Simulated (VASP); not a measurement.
# As (R-3m) in VASP: further runs

Runs on As. Level: LDA. Tasks: single point, relaxation of cell and atoms.

All numbers are computed with VASP 6.6.1; they aren't measurements. Logs are shortened: lines on timing, memory, paths and dates and some standing lists are left out, and cuts for length are marked.

## Step 1: The cell of the first run

Symmetry: R-3m, No. 166, trigonal system. Conventional cell: a = 3.760 Å, b = 3.760 Å, c = 9.985 Å, α = 90.00°, β = 90.00°, γ = 120.00°. As (site symmetry 3m) has 6 As at 2.52 to 2.99 Å within 3.3 Å.

## Step 2: Single point, LDA

Input file INCAR:

```
ALGO = Fast
EDIFF = 1E-6
ENCUT = 520
GGA = CA
ISIF = 2
ISMEAR = 0
LASPH = T
LCHARG = T
LELF = T
LREAL = F
LVHAR = T
LWAVE = F
NBANDS = 12
NELM = 100
PREC = Accurate
SIGMA = 0.1
```

Input file KPOINTS:

```
k-points
0
Gamma
  15 15 15
```

Input file POSCAR:

```
As
1.0
    1.8798510198      1.0853324922      3.3282262063
   -1.8798510198      1.0853324922      3.3282262063
    0.0000000000     -2.1706649846      3.3282262062
As
2
Direct
    0.7694451761      0.7694451761      0.7694451761
    0.2305548239      0.2305548239      0.2305548239
```

Potentials or basis: VASP PAW LDA potentials, release 64 (As).

On the command line:

```bash
$ cat potpaw_LDA.64/As/POTCAR > POTCAR
$ mpirun -np 1 vasp_std > vasp.out
```

OUTCAR:

```text
EDIFF = 1E-6
   ENCUT = 520
   GGA = CA
   ISIF = 2
   ISMEAR = 0
   LASPH = T
   LREAL = F
   NELM = 100
   PREC = Accurate

 ion  position               nearest neighbor table
   1  0.769  0.769  0.769-   2 2.52   2 2.52   2 2.52
   2  0.231  0.231  0.231-   1 2.52   1 2.52   1 2.52

  LATTYP: Found a trigonal (rhomboedric) cell.
 ALAT       =     3.9735218831
 COS(alpha) =     0.5523633447

  Lattice vectors:

 A1 = (   1.8798510198,   1.0853324922,   3.3282262063)
 A2 = (  -1.8798510198,   1.0853324922,   3.3282262063)
 A3 = (   0.0000000000,  -2.1706649846,   3.3282262062)

Analysis of symmetry for initial positions (statically):
=====================================================================
 Subroutine PRICEL returns:
 Original cell was already a primitive cell.

 Routine SETGRP: Setting up the symmetry group for a
 trigonal (rhombohedral) supercell.

 Subroutine GETGRP returns: Found 12 space group operations
 (whereof 12 operations were pure point group operations)
 out of a pool of 12 trial point group operations.

The static configuration has the point symmetry D_3d.

Analysis of symmetry for dynamics (positions and initial velocities):
=====================================================================
 Subroutine PRICEL returns:
 Original cell was already a primitive cell.

 Routine SETGRP: Setting up the symmetry group for a
 trigonal (rhombohedral) supercell.

 Subroutine GETGRP returns: Found 12 space group operations
 (whereof 12 operations were pure point group operations)
 out of a pool of 12 trial point group operations.

The dynamic configuration has the point symmetry D_3d.

 Subroutine INISYM returns: Found 12 space group operations
 (whereof 12 operations are pure point group operations),
 and found     1 'primitive' translations

----------------------------------------------------------------------------------------

                                     Primitive cell

  volume of cell :      40.7427

  direct lattice vectors                    reciprocal lattice vectors
     1.879851020  1.085332492  3.328226206     0.265978524  0.153562773  0.100153449
    -1.879851020  1.085332492  3.328226206    -0.265978524  0.153562773  0.100153449
     0.000000000 -2.170664985  3.328226206     0.000000000 -0.307125545  0.100153449

  length of vectors
     3.973521883  3.973521883  3.973521883     0.323043053  0.323043053  0.323043053

  position of ions in fractional coordinates (direct lattice)
     0.769445176  0.769445176  0.769445176
     0.230554824  0.230554824  0.230554824

  ion indices of the primitive-cell ions
   primitive index   ion index
                 1           1
                 2           2

----------------------------------------------------------------------------------------

 KPOINTS: k-points

Automatic generation of k-mesh.
 Grid dimensions read from file:
 generate k-points for:   15   15   15

 Generating k-lattice:

  Cartesian coordinates                     Fractional coordinates (reciprocal lattice)
     0.017731902  0.010237518  0.006676897     0.066666667  0.000000000  0.000000000
    -0.017731902  0.010237518  0.006676897     0.000000000  0.066666667  0.000000000
     0.000000000 -0.020475036  0.006676897     0.000000000  0.000000000  0.066666667

  Length of vectors
     0.021536204  0.021536204  0.021536204

  Shift w.r.t. Gamma in fractional coordinates (k-lattice)
     0.000000000  0.000000000  0.000000000

 Subroutine IBZKPT returns following result:
 ===========================================

 Found    344 irreducible k-points:

 Following reciprocal coordinates:
            Coordinates               Weight
  0.000000  0.000000  0.000000      1.000000
  0.066667  0.000000 -0.000000      6.000000
  0.133333 -0.000000  0.000000      6.000000
  0.200000  0.000000  0.000000      6.000000
  0.266667 -0.000000  0.000000      6.000000
  0.333333  0.000000  0.000000      6.000000
[... 16 lines left out ...]
  0.133333  0.133333  0.000000      6.000000
  0.200000  0.133333 -0.000000     12.000000
 [... further k-points ...]
   k-points           NKPTS =    344   k-points in BZ     NKDIM =    344   number of bands    NBANDS=     12
   number of dos      NEDOS =    301   number of ions     NIONS =      2
   total plane-waves  NPLWV =  27000
   dimension x,y,z NGX =    30 NGY =   30 NGZ =   30
   dimension x,y,z NGXF=    60 NGYF=   60 NGZF=   60
   ions per type =               2
   NGX,Y,Z   is equivalent  to a cutoff of  12.55, 12.55, 12.55 a.u.
   NGXF,Y,Z  is equivalent  to a cutoff of  25.10, 25.10, 25.10 a.u.
 SYSTEM =  unknown system
   PREC   = accura    normal or accurate (medium, high low for compatibility)
   ISTART =      0    job   : 0-new  1-cont  2-samecut
   ICHARG =      2    charge: 1-file 2-atom 10-const
   ISPIN  =      1    spin polarized calculation?
   LNONCOLLINEAR =      F non collinear calculations
   LSORBIT =      F    spin-orbit coupling
   LASPH  =      T    aspherical Exc in radial PAW
   ENCUT  =  520.0 eV  38.22 Ry    6.18 a.u.   7.39  7.39  7.39*2*pi/ulx,y,z
   NELM   =    100;   NELMIN=  2; NELMDL= -5     # of ELM steps
   EDIFF  = 0.1E-05   stopping-criterion for ELM
   LREAL  =      F    real-space projection
   EDIFFG = 0.1E-04   stopping-criterion for IOM
   NSW    =      0    number of steps for IOM
   IBRION =     -1    ionic relax: 0-MD 1-quasi-New 2-CG
   NFREE  =      0    steps in history (QN), initial steepest desc. (CG)
   ISIF   =      2    stress and relaxation
   ISYM   =      2    0-nonsym 1-usesym 2-fastsym
   POTIM  = 0.5000    time-step for ionic-motion
   TEBEG  =    0.0;   TEEND  =   0.0 temperature during run
   PSTRESS=    0.0 pullay stress
   NELECT =      10.0000    total number of electrons
   NUPDOWN=      -1.0000    fix difference up-down
   EMIN   =  10.00;   EMAX   =-10.00  energy-range for DOS
   EFERMI =   0.00;   METHOD = LEGACY
   ISMEAR =     0;   SIGMA  =   0.10  broadening in eV -4-tet -1-fermi 0-gaus
   EFERMI_NEDOS =   21; number of points for ismear=-14 and -15
   IALGO  =     68    algorithm
   IMIX   =      4    mixing-type and parameters
     AMIX     =   0.40;   BMIX     =  1.00
     AMIX_MAG =   1.60;   BMIX_MAG =  1.00
  volume/ion in A,a.u.               =      20.37       137.47
  Fermi-wavevector in a.u.,A,eV,Ry     =   1.025002  1.936973 14.294677  1.050629
  Thomas-Fermi vector in A             =   2.158819
   LORBIT       =      0    0 simple, 1 ext, 2 COOP (PROOUT), +10 PAW based schemes
   GGA     = CA    functional components
   LHFCALC =     F    Hartree Fock is set to
   AEXX    =    0.0000 exact exchange contribution
   IVDW    =     0    specifies the selected vdW correction
   LEPSILON=     F    determine dielectric tensor
   LRPA    =     F    only Hartree local field effects (RPA)
 non-spin polarized calculation
 RMM-DIIS sequential band-by-band and
 Gauss-broadening in eV      SIGMA  =   0.10
  energy-cutoff  :      520.00
  volume of cell :       40.74
 maximum number of plane-waves:      1110
 NGX is ok and might be reduce to    30

 number of electron      10.0000001 magnetization

 Free energy of the ion-electron system (eV)
  ---------------------------------------------------
  ext. energy  EPLUGINS =         0.00000000
  ---------------------------------------------------
  free energy    TOTEN  =       -10.78230148 eV

  energy without entropy =      -10.78172186  energy(sigma->0) =      -10.78201167

 E-fermi :   6.0229     XC(G=0): -10.4158

 val. band max:        6.0193739178   @ k =   0.3333   0.1333   0.1333
 cond. band min:       6.0520606906   @ k =   0.3333   0.2000   0.2000
 fundamental gap:      0.0326867728
 Fermi energy:         6.0228754404

 k-point     1 :       0.0000    0.0000    0.0000
  band No.  band energies     occupation
      1      -9.3294      2.00000
      2       0.5282      2.00000
      3       3.6121      2.00000
      4       3.8914      2.00000
      5       3.8914      2.00000
      6       8.1548      0.00000
      7       9.1836      0.00000
      8       9.1836      0.00000
      9      12.4802      0.00000
     10      12.4802      0.00000
     11      12.9089      0.00000
     12      14.6057      0.00000

 k-point     2 :       0.0667    0.0000   -0.0000
  band No.  band energies     occupation
      1      -9.2680      2.00000
      2       0.2464      2.00000
      3       3.6354      2.00000
      4       3.8617      2.00000
      5       3.9608      2.00000
      6       8.2071      0.00000
      7       9.0376      0.00000
      8       9.0796      0.00000
      9      12.1300      0.00000
     10      12.4188      0.00000
     11      12.6131      0.00000
     12      15.0501      0.00000

 k-point     3 :       0.1333   -0.0000    0.0000
  band No.  band energies     occupation
      1      -9.0843      2.00000
      2      -0.4652      2.00000
      3       3.6008      2.00000
      4       3.7829      2.00000
      5       4.1948      2.00000
      6       8.1843      0.00000
      7       8.6900      0.00000
      8       8.7623      0.00000
      9      11.6651      0.00000
     10      12.3832      0.00000
     11      12.5220      0.00000
     12      16.0890      0.00000
[... 286 lines left out ...]
 k-point    23 :       0.1333    0.1333    0.0000
  band No.  band energies     occupation
      1      -9.0219      2.00000
      2      -0.5606      2.00000
      3       3.0124      2.00000
      4       3.3605      2.00000
      5       5.1646      2.00000
      6       7.2810      0.00000
      7       8.5723      0.00000
      8       9.6517      0.00000
      9      11.6289      0.00000
     10      12.8770      0.00000
     11      13.2829      0.00000
     12      15.0955      0.00000

 k-point    24 :       0.2000    0.1333   -0.0000
  band No.  band energies     occupation
      1      -8.8095      2.00000
      2      -1.0927      2.00000
      3       2.7368      2.00000
      4       3.1615      2.00000
      5       5.2677      2.00000
      6       7.0376      0.00000
      7       8.6439      0.00000
      8       9.6587      0.00000
      9      11.3217      0.00000
     10      13.1847      0.00000
     11      13.8257      0.00000
     12      15.5444      0.00000

 [... further k-points ...]

------------------------ aborting loop because EDIFF is reached ----------------------------------------

  FORCE on cell =-STRESS in cart. coord.  units (eV):
  Direction    XX          YY          ZZ          XY          YZ          ZX
  --------------------------------------------------------------------------------------
  -------------------------------------------------------------------------------------
  Total        0.1292303      0.1292303      0.0835551      0.0000000      0.0000000      0.0000000
  in kB        5.0818820      5.0818820      3.2857387      0.0000000      0.0000000      0.0000000
  external PRESSURE =       4.4831676 kB  Pullay stress =       0.0000000 kB

 VOLUME and BASIS-vectors are now :
 -----------------------------------------------------------------------------
  energy-cutoff  :      520.00
  volume of cell :       40.74
      direct lattice vectors                 reciprocal lattice vectors
     1.879851020  1.085332492  3.328226206     0.265978524  0.153562773  0.100153449
    -1.879851020  1.085332492  3.328226206    -0.265978524  0.153562773  0.100153449
     0.000000000 -2.170664985  3.328226206     0.000000000 -0.307125545  0.100153449

 POSITION                                       TOTAL-FORCE (eV/Angst)
 -----------------------------------------------------------------------------------
      0.00000     -0.00000      7.68266         0.000000      0.000000     -0.065683
      0.00000     -0.00000      2.30202         0.000000     -0.000000      0.065683
 -----------------------------------------------------------------------------------
    total drift:                               -0.000000      0.000000     -0.000000

  FREE ENERGIE OF THE ION-ELECTRON SYSTEM (eV)
  ---------------------------------------------------
  free  energy   TOTEN  =       -10.7823014761 eV

  energy  without entropy=      -10.7817218622  energy(sigma->0) =      -10.78201167
```

Run time: 2.6 min. Hardware: 1 thread of Oxide Virtual Turin-like, shared host; peak memory 0.23 GiB.

What came out:

```
Free energy            : -10.7823 eV
Pressure               : 0.4 GPa
Largest force          : 0.066 eV/Å
Band gap on the k mesh : zero (bands 5 and 6 overlap by 0.15 eV)
```

Forces in eV/Å, atoms in the order of the input:
```
As   0.000  0.000 -0.066
As   0.000  0.000  0.066
```

Stress tensor (GPa, compression positive):
```
0.51 0.00 0.00
0.00 0.51 0.00
0.00 0.00 0.33
```

[end of part 1 of 2]

The gap in the log of VASP goes by the Fermi energy; the results here count the filled bands.